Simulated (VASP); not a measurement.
# Mo2NO in VASP: single point with PBE+D3(BJ)

Aim: the single point of Mo2NO with PBE+D3(BJ).

All numbers are computed with VASP 6.6.1; they aren't measurements. Logs are shortened: lines on timing, memory, paths and dates and some standing lists are left out, and cuts for length are marked.

## 1. The cell of the first run

The cell holds a slab with vacuum, 4 atoms: a = 2.772 Å, b = 2.772 Å, c = 18.321 Å, α = 90.00°, β = 90.00°, γ = 120.00°.

## 2. Single point, PBE+D3(BJ), collinear spin, ferromagnetic start

INCAR

```
SYSTEM = Mo2NO
PREC = Accurate
ENCUT = 520
EDIFF = 1E-6
ISMEAR = 0
SIGMA = 0.1
LREAL = .FALSE.
LASPH = .TRUE.
NELM = 200
ALGO = Normal
ISIF = 2
LWAVE = .FALSE.
LCHARG = .TRUE.
ISPIN = 2
MAGMOM = 0 0 0 2
LORBIT = 11
LMAXMIX = 4
LDIPOL = .TRUE.
IDIPOL = 3
DIPOL = 0.5 0.5 0.335
GGA = PE
IVDW = 12
LELF = .TRUE.
LVHAR = .TRUE.
LVACPOTAV = .TRUE.
NBANDS = 32
GGA_COMPAT = .FALSE.
NELMDL = -8
```

KPOINTS

```
regular mesh
0
G
  12 12 1
  0 0 0
```

POSCAR

```
Mo2NO
1.0
    2.7716718173      0.0000000000      0.0000000000
   -1.3858359087      2.4003382048      0.0000000000
    0.0000000000      0.0000000000     18.3208735580
Mo N O
2 1 1
Direct
    0.3333333333      0.6666666667      0.3723006731
    0.6666666667      0.3333333333      0.2183302006
    0.0000000000      0.0000000000      0.2953154369
    0.3333333333      1.0000000000      0.4544583297
```

Potentials or basis: VASP PAW PBE potentials, release 64 (Mo_sv, N, O).

Started as:

```console
> cat potpaw_PBE.64/Mo_sv/POTCAR potpaw_PBE.64/N/POTCAR potpaw_PBE.64/O/POTCAR > POTCAR
> mpirun -np 1 vasp_std > vasp.out
```

OUTCAR:

```text
SYSTEM = Mo2NO
   PREC = Accurate
   ENCUT = 520
   EDIFF = 1E-6
   ISMEAR = 0
   LREAL = .FALSE.
   LASPH = .TRUE.
   NELM = 200
   ISIF = 2
   ISPIN = 2
   LORBIT = 11
   GGA = PE
   IVDW = 12
   NELMDL = -8
 IVDW          = 12

 ion  position               nearest neighbor table
   1  0.333  0.667  0.372-   4 1.77   3 2.13   3 2.13   3 2.13   4 2.38   2 3.24   2 3.24   2 3.24

   2  0.667  0.333  0.218-   3 2.13   3 2.13   3 2.13   1 3.24   1 3.24   1 3.24
   3  0.000  0.000  0.295-   1 2.13   1 2.13   1 2.13   2 2.13   2 2.13   2 2.13
   4  0.333  0.000  0.454-   1 1.77   1 2.38

  LATTYP: Found a hexagonal cell.
 ALAT       =     2.7716718173
 C/A-ratio  =     6.6100443219

  Lattice vectors:

 A1 = (   2.7716718173,   0.0000000000,   0.0000000000)
 A2 = (  -1.3858359087,   2.4003382048,   0.0000000000)
 A3 = (   0.0000000000,   0.0000000000,  18.3208735580)

Analysis of symmetry for initial positions (statically):
=====================================================================
 Subroutine PRICEL returns:
 Original cell was already a primitive cell.

 Routine SETGRP: Setting up the symmetry group for a
 hexagonal supercell.

 Subroutine GETGRP returns: Found  1 space group operations
 (whereof  1 operations were pure point group operations)
 out of a pool of 24 trial point group operations.

The static configuration has the point symmetry C_1 .

Analysis of symmetry for dynamics (positions and initial velocities):
=====================================================================
 Subroutine PRICEL returns:
 Original cell was already a primitive cell.

 Routine SETGRP: Setting up the symmetry group for a
 hexagonal supercell.

 Subroutine GETGRP returns: Found  1 space group operations
 (whereof  1 operations were pure point group operations)
 out of a pool of 24 trial point group operations.

The dynamic configuration has the point symmetry C_1 .

Analysis of structural, dynamic, and magnetic symmetry:
=====================================================================
 Subroutine PRICEL returns:
 Original cell was already a primitive cell.

 Routine SETGRP: Setting up the symmetry group for a
 hexagonal supercell.

 Subroutine GETGRP returns: Found  1 space group operations
 (whereof  1 operations were pure point group operations)
 out of a pool of 24 trial point group operations.

The overall configuration has the point symmetry C_1 .

 Subroutine INISYM returns: Found  1 space group operations
 (whereof  1 operations are pure point group operations),
 and found     1 'primitive' translations

----------------------------------------------------------------------------------------

                                     Primitive cell

  volume of cell :     121.8879

  direct lattice vectors                    reciprocal lattice vectors
     2.771671817  0.000000000  0.000000000     0.360793076  0.208303979  0.000000000
    -1.385835909  2.400338205  0.000000000     0.000000000  0.416607959  0.000000000
     0.000000000  0.000000000 18.320873558     0.000000000  0.000000000  0.054582550

  length of vectors
     2.771671817  2.771671817 18.320873558     0.416607959  0.416607959  0.054582550

  position of ions in fractional coordinates (direct lattice)
     0.333333333  0.666666667  0.372300673
     0.666666667  0.333333333  0.218330201
     0.000000000  0.000000000  0.295315437
     0.333333333  0.000000000  0.454458330

  ion indices of the primitive-cell ions
   primitive index   ion index
                 1           1
                 2           2
                 3           3
                 4           4

----------------------------------------------------------------------------------------

 KPOINTS: regular mesh

Automatic generation of k-mesh.
 Grid dimensions read from file:
 generate k-points for:   12   12    1

 Generating k-lattice:

  Cartesian coordinates                     Fractional coordinates (reciprocal lattice)
     0.030066090  0.017358665  0.000000000     0.083333333 -0.000000000  0.000000000
     0.000000000  0.034717330  0.000000000     0.000000000  0.083333333  0.000000000
     0.000000000  0.000000000  0.054582550     0.000000000  0.000000000  1.000000000

  Length of vectors
     0.034717330  0.034717330  0.054582550

  Shift w.r.t. Gamma in fractional coordinates (k-lattice)
     0.000000000  0.000000000  0.000000000

 Subroutine IBZKPT returns following result:
 ===========================================

 Found     74 irreducible k-points:

 Following reciprocal coordinates:
            Coordinates               Weight
  0.000000  0.000000  0.000000      1.000000
  0.083333  0.000000  0.000000      2.000000
  0.000000  0.083333  0.000000      2.000000
 -0.083333  0.083333  0.000000      2.000000
  0.166667  0.000000  0.000000      2.000000
  0.000000  0.166667  0.000000      2.000000
[... 16 lines left out ...]
  0.166667  0.083333  0.000000      2.000000
 -0.083333  0.250000  0.000000      2.000000
 [... further k-points ...]
   k-points           NKPTS =     74   k-points in BZ     NKDIM =     74   number of bands    NBANDS=     32
   number of dos      NEDOS =    301   number of ions     NIONS =      4
   total plane-waves  NPLWV =  80640
   dimension x,y,z NGX =    24 NGY =   24 NGZ =  140
   dimension x,y,z NGXF=    48 NGYF=   48 NGZF=  280
   ions per type =               2   1   1
   NGX,Y,Z   is equivalent  to a cutoff of  14.40, 14.40, 12.70 a.u.
   NGXF,Y,Z  is equivalent  to a cutoff of  28.79, 28.79, 25.41 a.u.
 SYSTEM =  Mo2NO
   PREC   = accura    normal or accurate (medium, high low for compatibility)
   ISTART =      0    job   : 0-new  1-cont  2-samecut
   ICHARG =      2    charge: 1-file 2-atom 10-const
   ISPIN  =      2    spin polarized calculation?
   LNONCOLLINEAR =      F non collinear calculations
   LSORBIT =      F    spin-orbit coupling
   LASPH  =      T    aspherical Exc in radial PAW
   ENCUT  =  520.0 eV  38.22 Ry    6.18 a.u.   5.15  5.15 34.06*2*pi/ulx,y,z
   NELM   =    200;   NELMIN=  2; NELMDL= -8     # of ELM steps
   EDIFF  = 0.1E-05   stopping-criterion for ELM
   LREAL  =      F    real-space projection
   EDIFFG = 0.1E-04   stopping-criterion for IOM
   NSW    =      0    number of steps for IOM
   IBRION =     -1    ionic relax: 0-MD 1-quasi-New 2-CG
   NFREE  =      0    steps in history (QN), initial steepest desc. (CG)
   ISIF   =      2    stress and relaxation
   ISYM   =      2    0-nonsym 1-usesym 2-fastsym
   POTIM  = 0.5000    time-step for ionic-motion
   TEBEG  =    0.0;   TEEND  =   0.0 temperature during run
   PSTRESS=    0.0 pullay stress
   NELECT =      39.0000    total number of electrons
   NUPDOWN=      -1.0000    fix difference up-down
   EMIN   =  10.00;   EMAX   =-10.00  energy-range for DOS
   EFERMI =   0.00;   METHOD = LEGACY
   ISMEAR =     0;   SIGMA  =   0.10  broadening in eV -4-tet -1-fermi 0-gaus
   EFERMI_NEDOS =   21; number of points for ismear=-14 and -15
   IALGO  =     38    algorithm
   IMIX   =      4    mixing-type and parameters
     AMIX     =   0.40;   BMIX     =  1.00
     AMIX_MAG =   1.60;   BMIX_MAG =  1.00
  volume/ion in A,a.u.               =      30.47       205.63
  Fermi-wavevector in a.u.,A,eV,Ry     =   1.119720  2.115965 17.058625  1.253774
  Thomas-Fermi vector in A             =   2.256361
   LORBIT       =     11    0 simple, 1 ext, 2 COOP (PROOUT), +10 PAW based schemes
   GGA     = PE    functional components
   LHFCALC =     F    Hartree Fock is set to
   AEXX    =    0.0000 exact exchange contribution
   IVDW    =    12    specifies the selected vdW correction
   LEPSILON=     F    determine dielectric tensor
   LRPA    =     F    only Hartree local field effects (RPA)
 spin polarized calculation
 Gauss-broadening in eV      SIGMA  =   0.10
  energy-cutoff  :      520.00
  volume of cell :      121.89
 maximum number of plane-waves:      3306
 NGX is ok and might be reduce to    24
   NGX = 11   NGY = 11   NGZ = 69

 dipolmoment           0.000000      0.000000     -0.054148 electrons x Angstroem

 number of electron      39.0000001 magnetization       0.0001523

 dipolmoment           0.000000      0.000000      0.076214 electrons x Angstroem

 Free energy of the ion-electron system (eV)
  ---------------------------------------------------
  ext. energy  EPLUGINS =         0.00000000
  ---------------------------------------------------
  free energy    TOTEN  =       -35.21634362 eV

  energy without entropy =      -35.20602153  energy(sigma->0) =      -35.21118258

 E-fermi :   0.0465     XC(G=0):  -5.4990

 val. band max:        0.0458191465   @ k =  -0.2500   0.3333   0.0000
 cond. band min:       0.0570083383   @ k =   0.0000   0.1667   0.0000
 fundamental gap:      0.0111891917
 Fermi energy:         0.0465241470

 spin component 1

 k-point     1 :       0.0000    0.0000    0.0000
  band No.  band energies     occupation
      1     -62.2276      1.00000
      2     -61.4873      1.00000
      3     -36.8299      1.00000
      4     -35.7886      1.00000
      5     -35.6713      1.00000
      6     -35.5496      1.00000
[... 23 lines left out ...]
     30       7.0449      0.00000
     31       7.1902      0.00000

 k-point     2 :       0.0833    0.0000    0.0000
  band No.  band energies     occupation
      1     -62.2147      1.00000
      2     -61.4747      1.00000
      3     -36.8140      1.00000
      4     -35.7813      1.00000
      5     -35.6871      1.00000
      6     -35.6352      1.00000
[... 23 lines left out ...]
     30       7.2580      0.00000
     31       7.4224      0.00000

 k-point     3 :       0.0000    0.0833    0.0000
  band No.  band energies     occupation
      1     -62.2145      1.00000
      2     -61.4747      1.00000
      3     -36.8143      1.00000
      4     -35.7997      1.00000
      5     -35.7205      1.00000
      6     -35.5847      1.00000
[... 703 lines left out ...]
     30       8.3318      0.00000
     31       8.6816      0.00000

 k-point    24 :      -0.0833    0.2500    0.0000
  band No.  band energies     occupation
      1     -62.1467      1.00000
      2     -61.4096      1.00000
      3     -36.7616      1.00000
      4     -36.1694      1.00000
      5     -35.7003      1.00000
      6     -35.6812      1.00000
[... 23 lines left out ...]
     30       8.3352      0.00000
     31       8.7662      0.00000

 [... further k-points ...]

 spin component 2

 k-point     1 :       0.0000    0.0000    0.0000
  band No.  band energies     occupation
      1     -62.2276      1.00000
      2     -61.4873      1.00000
      3     -36.8299      1.00000
      4     -35.7886      1.00000
      5     -35.6713      1.00000
      6     -35.5496      1.00000
[... 23 lines left out ...]
     30       7.0586      0.00000
     31       7.2095      0.00000

 k-point     2 :       0.0833    0.0000    0.0000
  band No.  band energies     occupation
      1     -62.2147      1.00000
      2     -61.4747      1.00000
      3     -36.8140      1.00000
      4     -35.7813      1.00000
      5     -35.6871      1.00000
      6     -35.6352      1.00000
[... 23 lines left out ...]
     30       7.2755      0.00000
     31       7.4374      0.00000

 k-point     3 :       0.0000    0.0833    0.0000
  band No.  band energies     occupation
      1     -62.2145      1.00000
      2     -61.4747      1.00000
      3     -36.8143      1.00000
      4     -35.7997      1.00000
      5     -35.7205      1.00000
      6     -35.5847      1.00000
[... 703 lines left out ...]
     30       8.3532      0.00000
     31       8.6910      0.00000

 k-point    24 :      -0.0833    0.2500    0.0000
  band No.  band energies     occupation
      1     -62.1467      1.00000
      2     -61.4096      1.00000
      3     -36.7616      1.00000
      4     -36.1694      1.00000
      5     -35.7003      1.00000
      6     -35.6812      1.00000
[... 23 lines left out ...]
     30       8.3542      0.00000
     31       8.7767      0.00000

 [... further k-points ...]

 [bands above 31 left out]

------------------------ aborting loop because EDIFF is reached ----------------------------------------

 Edisp (eV)   -1.20076

 E8    (eV) :    -0.5334

  FORCE on cell =-STRESS in cart. coord.  units (eV):
  Direction    XX          YY          ZZ          XY          YZ          ZX
  --------------------------------------------------------------------------------------
  -------------------------------------------------------------------------------------
  Total       4.04169     4.97768     0.90814     0.56679     1.64844    -1.96926
  in kB      53.12674    65.43008    11.93719     7.45026    21.66818   -25.88524
  external pressure =       43.50 kB  Pullay stress =        0.00 kB

 VOLUME and BASIS-vectors are now :
 -----------------------------------------------------------------------------
  energy-cutoff  :      520.00
  volume of cell :      121.89
      direct lattice vectors                 reciprocal lattice vectors
     2.771671817  0.000000000  0.000000000     0.360793076  0.208303979  0.000000000
    -1.385835909  2.400338205  0.000000000     0.000000000  0.416607959  0.000000000
     0.000000000  0.000000000 18.320873558     0.000000000  0.000000000  0.054582550

 POSITION                                       TOTAL-FORCE (eV/Angst)
 -----------------------------------------------------------------------------------
     -0.00000      1.60023      6.82087         0.661326      0.248259      0.571591
      1.38584      0.80011      4.00000         0.037500      0.037995      0.100222
      0.00000      0.00000      5.41044         0.278431     -0.749941     -0.776300
      0.92389      0.00000      8.32607        -0.977257      0.463686      0.104487
 -----------------------------------------------------------------------------------
    total drift:                                0.000007     -0.000005     -0.000729

  FREE ENERGIE OF THE ION-ELECTRON SYSTEM (eV)
  ---------------------------------------------------
  free  energy   TOTEN  =       -36.4171037299 eV

  energy  without entropy=      -36.4067816393  energy(sigma->0) =      -36.41194268

 vacuum level on the upper side and lower side of the slab         7.279         5.202

 total charge

# of ion       s       p       d       tot
------------------------------------------
    1        2.342   6.265   4.121  12.728
    2        2.320   6.208   3.907  12.436
    3        1.251   2.516   0.000   3.767
    4        1.610   3.328   0.000   4.938
--------------------------------------------------
tot          7.522  18.317   8.028  33.868

 magnetization (x)

# of ion       s       p       d       tot
------------------------------------------
    1        0.000   0.000   0.000   0.000
    2        0.000   0.000   0.000   0.000
    3        0.000   0.000   0.000   0.000
    4       -0.000   0.000   0.000   0.000
--------------------------------------------------
tot          0.000   0.000   0.000   0.000
```

Wall time 30 min (1 thread of Intel Xeon 8259CL, shared host); peak memory 0.63 GiB.

Results:

- Free energy: -36.4171 eV
- Largest force: 1.115 eV/Å
- Net moment: 0.00 μB per cell
- Valence electrons inside the program's atomic spheres: Mo 12.73, 12.44; N 3.77; O 4.94
- Dispersion energy per atom: -0.300 eV

Forces on the atoms (eV/Å):
```
Mo   0.661  0.248  0.572
Mo   0.037  0.038  0.100
N    0.278 -0.750 -0.776
O   -0.977  0.464  0.104
```

Levels at points of the mesh, in eV from the Fermi level:
Spin up:
```
           k point  band 15  band 16  band 17  band 18  band 19  band 20  band 21  band 22  band 23  band 24
(0.00, 0.00, 0.00)    -4.12    -2.60    -2.51    -1.29    -1.15    -0.85    -0.24     0.44     0.46     1.19
(0.50, 0.00, 0.00)    -5.27    -3.60    -2.95    -0.64    -0.19     0.85     1.73     2.35     2.76     3.31
(0.00, 0.50, 0.00)    -5.14    -3.83    -2.96    -1.51    -0.14     1.05     1.60     2.64     3.28     3.47
(0.50, 0.50, 0.00)    -5.31    -3.82    -2.98    -0.97    -0.05     0.93     1.56     2.69     3.01     3.42
```
Spin down:
```csv
k point,band 16,band 17,band 18,band 19,band 20,band 21,band 22,band 23
"(0.00, 0.00, 0.00)",-2.60,-2.51,-1.29,-1.15,-0.85,-0.24,0.44,0.46
"(0.50, 0.00, 0.00)",-3.60,-2.95,-0.64,-0.19,0.85,1.73,2.35,2.76
"(0.00, 0.50, 0.00)",-3.83,-2.96,-1.51,-0.14,1.05,1.60,2.64,3.28
"(0.50, 0.50, 0.00)",-3.82,-2.98,-0.97,-0.05,0.93,1.56,2.69,3.01
```
